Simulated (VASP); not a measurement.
Set up this calculation in VASP 6.6.1, as the native input.

```
Task                   : single point
Functional             : PBEsol
Potentials or basis    : VASP PAW PBE potentials, release 64 (Sb, Pt)
Cutoff                 : 500 eV
k mesh                 : 10 × 10 × 8
Occupations            : fermi-dirac, width 0.1 eV
Spin                   : no spin polarisation
Dipole correction      : no
Further INCAR settings : ALGO = Normal; EDIFF = 1e-06; NBANDS = 23
```

The structure of SbPt lies in POSCAR:

```
SbPt
1.0
    4.1707138695      0.0000000000      0.0000000000
   -2.0853569348      3.6119441629      0.0000000000
    0.0000000000      0.0000000000      5.4718126670
Sb Pt
2 2
Direct
    0.3333333333      0.6666666667      0.2500000000
    0.6666666667      0.3333333333      0.7500000000
    0.0000000000      0.0000000000      0.0000000000
    0.0000000000      0.0000000000      0.5000000000
```

These files were run (other wordings do the same):

INCAR

```
  PREC = Accurate
  ENCUT = 500
  EDIFF = 1E-6
  ISMEAR = -1
  SIGMA = 0.1
  LREAL = F
  LASPH = T
  NELM = 120
  ALGO = Normal
  ISIF = 2
  LWAVE = F
  LCHARG = F
  GGA = PS
  NBANDS = 23
  GGA_COMPAT = F
```

KPOINTS

```
Automatic mesh
0
Gamma
  10 10 8
```

Potentials or basis: VASP PAW PBE potentials, release 64 (Sb, Pt).

Command:

```console
$ cat potpaw_PBE.64/Sb/POTCAR potpaw_PBE.64/Pt/POTCAR > POTCAR
$ mpirun -np 1 vasp_std > vasp.out
```

Results of the run:

```json
{
 "Pressure": "-0.2 GPa",
 "Band gap on the k mesh": "zero (bands 15 and 16 overlap by 3.89 eV)"
}
```

Caveat: the PAW data sets were made with another functional, which shifts forces and pressure a little; spin-orbit coupling is left out, which moves the levels of the heavy elements.

Run time: 84 s on 1 thread of Intel(R) Xeon(R) Platinum 8259CL CPU @ 2.50GHz (Skylake/Cascade Lake), on a shared host, peak memory 0.26 GiB.
